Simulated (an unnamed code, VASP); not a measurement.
## One calculation of B, two programs

File INCAR:

```
SYSTEM = B
PREC = Accurate ; ENCUT = 500
EDIFF = 1E-7 ; ISMEAR = 0
SIGMA = 0.05 ; LREAL = .FALSE.
LASPH = .TRUE. ; NELM = 120
ALGO = Normal ; ISIF = 3
LWAVE = .FALSE. ; LCHARG = .FALSE.
GGA = PS ; IBRION = 2
NSW = 80 ; EDIFFG = -0.01
GGA_COMPAT = .FALSE. ; NELMIN = 4
```

KPOINTS

```
Automatic mesh
0
G
  8 8 8
  0 0 0
```

The input POSCAR:

```
B
1.0
    2.4540000000      1.4168175606      4.1885300000
   -2.4540000000      1.4168175606      4.1885300000
    0.0000000000     -2.8336351212      4.1885300000
B
12
Direct
    0.0104000000      0.6572900000      0.0104000000
    0.0104000000      0.0104000000      0.6572900000
    0.6572900000      0.0104000000      0.0104000000
    0.9896000000      0.3427100000      0.9896000000
    0.9896000000      0.9896000000      0.3427100000
    0.3427100000      0.9896000000      0.9896000000
    0.2206000000      0.6323000000      0.2206000000
    0.2206000000      0.2206000000      0.6323000000
    0.6323000000      0.2206000000      0.2206000000
    0.7794000000      0.3677000000      0.7794000000
    0.7794000000      0.7794000000      0.3677000000
    0.3677000000      0.7794000000      0.7794000000
```

Input for the unnamed code:

```yaml
crystal:
  lattice:
    - [2.454, 1.4168175606, 4.18853]
    - [-2.454, 1.4168175606, 4.18853]
    - [0.0, -2.8336351212, 4.18853]
  atoms:
    - { symbol: B, position: [0.0104, 0.65729, 0.0104] }
    - { symbol: B, position: [0.0104, 0.0104, 0.65729] }
    - { symbol: B, position: [0.65729, 0.0104, 0.0104] }
    - { symbol: B, position: [0.9896, 0.34271, 0.9896] }
    - { symbol: B, position: [0.9896, 0.9896, 0.34271] }
    - { symbol: B, position: [0.34271, 0.9896, 0.9896] }
    - { symbol: B, position: [0.2206, 0.6323, 0.2206] }
    - { symbol: B, position: [0.2206, 0.2206, 0.6323] }
    - { symbol: B, position: [0.6323, 0.2206, 0.2206] }
    - { symbol: B, position: [0.7794, 0.3677, 0.7794] }
    - { symbol: B, position: [0.7794, 0.7794, 0.3677] }
    - { symbol: B, position: [0.3677, 0.7794, 0.7794] }
basis:
  ecutwfc: 600
  ecutrho_ratio: 5
kpoints:
  mp_grid: { grid: [8, 8, 8] }
hamiltonian:
  xc: pbesol
scf:
  occupations: { method: gaussian, width: 0.05 }
output:
  forces: true
  stress: true
  eigenvalues: true
relax:
  f_tol: 0.01
  max_steps: 60
  cell: { stress_tol: 0.15 }
```

Alike in both runs: task relaxation of cell and atoms; functional PBEsol; k mesh 8 × 8 × 8; occupations gaussian, width 0.05 eV; no spin polarisation.

|  | VASP | unnamed code |
| --- | --- | --- |
| version | VASP 6.6.1 | unnamed code |
| potentials or method | VASP PAW PBE potentials, release 64 (B) | scalar-relativistic, plane waves, PAW |
| plane-wave cutoff (eV) | 500 | 600 |
| valence electrons in the cell | 36 | 36 |

VASP gave:

```
gap on the k mesh at the Fermi level, each at its own relaxed structure (eV)  : 1.33
relaxed volume (Å³/atom)                                                      : 7.16
relaxed length of the cell vector where the two differ most in proportion (Å) : 5.031
```

Problem. What did the unnamed code give for the same quantities?

Solution. gap on the k mesh at the Fermi level, each at its own relaxed structure (eV): 1.34; relaxed volume (Å³/atom): 7.15; relaxed length of the cell vector where the two differ most in proportion (Å): 5.028.

VASP's potentials were made for PBE, not for PBEsol.
